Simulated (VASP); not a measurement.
Wanted: the native input for a VASP 6.6.1 run.

* Task: single point
* Functional: PBE
* Dispersion: D3(BJ)
* Potentials or basis: VASP PAW PBE potentials, release 64 (As_d)
* Cutoff: 400 eV
* k mesh: 9 × 9 × 1
* Occupations: gaussian, width 0.05 eV
* Spin: no spin polarisation
* Dipole correction: yes
* Further INCAR settings: ALGO = Normal; EDIFF = 1e-06; NBANDS = 38; NELMDL = -8

The structure of As lies in POSCAR:

```
As
1.0
    3.5716242980      0.0000000000      0.0000000000
   -1.7858121490      3.0931173748      0.0000000000
    0.0000000000      0.0000000000     20.2951239168
As
4
Direct
    0.3333333333      0.6666666667      0.2217281362
    0.6666666667      0.3333333333      0.2905581628
    0.6666666667      0.6666666667      0.4568728364
    1.0000000000      0.3333333333      0.5256960366
```

This cell differs from its parent crystal: layers slid over each other, then relaxed in part.

These files were run (other wordings do the same):

INCAR

```
PREC = Accurate
ENCUT = 400
EDIFF = 1E-6
ISMEAR = 0
SIGMA = 0.05
LREAL = F
LASPH = T
NELM = 120
ALGO = Normal
ISIF = 2
LWAVE = F
LCHARG = F
LDIPOL = T
IDIPOL = 3
DIPOL = 0.5 0.5 0.374
GGA = PE
IVDW = 12
NBANDS = 38
GGA_COMPAT = F
NELMDL = -8
```

KPOINTS

```
Automatic mesh
0
Gamma
  9 9 1
```

Potentials or basis: VASP PAW PBE potentials, release 64 (As_d).

Launch:

```console
$ cat potpaw_PBE.64/As_d/POTCAR > POTCAR
$ mpirun -np 1 vasp_std > vasp.out
```

It gave:

| Item | Value |
| --- | --- |
| Largest force | 0.050 eV/Å |
| Band gap on the k mesh | 0.99 eV (least direct gap 1.56 eV) |
| Dispersion energy per atom | -0.269 eV |

Caveat: the cell differs from its parent crystal (layers slid over each other, then relaxed in part).

Run time: 7.8 min on 1 thread of Intel(R) Xeon(R) Platinum 8259CL CPU @ 2.50GHz (Skylake/Cascade Lake), with other jobs on the host, peak memory 0.36 GiB.
